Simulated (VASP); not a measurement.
**Hg: single point with revPBE**

Hg:

```
Hg
1.0
     0.00000    5.18797    5.18797
     5.18797    0.00000    5.18797
     5.18797    5.18797    0.00000
Hg
2
Direct
  0.12500 0.12500 0.12500
  0.87500 0.87500 0.87500
```

- Program: VASP 6.6.1
- Task: single point
- Functional: revPBE
- Potentials or basis: VASP PAW PBE potentials, release 64 (Hg)
- Cutoff: 500 eV
- k mesh: 6 × 6 × 6
- Occupations: fermi-dirac, width 0.1 eV
- Spin: no spin polarisation
- Dipole correction: no
- Further INCAR settings: ALGO = Normal; EDIFF = 1e-06; NBANDS = 19

```json
{
  "Pressure": "0.0 GPa",
  "Band gap on the k mesh": "4.09 eV (least direct gap 4.56 eV)"
}
```

Levels at points of the mesh, in eV from the valence-band top:
```csv
k point,band 8,band 9,band 10,band 11,band 12,band 13,band 14,band 15,band 16,band 17
"(0.00, 0.00, 0.00)",-3.70,-3.70,-3.70,-1.23,0.00,5.20,5.20,5.20,5.96,5.96
"(0.50, 0.00, 0.00)",-3.71,-3.70,-3.70,-0.95,-0.36,4.25,4.83,4.83,6.39,6.39
"(0.50, 0.50, 0.00)",-3.72,-3.69,-3.69,-0.66,-0.66,4.42,4.42,5.10,5.10,7.32
```

Wall time 90 s on 1 thread of Intel Xeon 8481C (shared host), peak memory 0.41 GiB.

Caveat: the PAW data sets were made with another functional, which shifts forces and pressure a little; spin-orbit coupling is left out, which moves the levels of the heavy elements. A k mesh can miss the band edges.
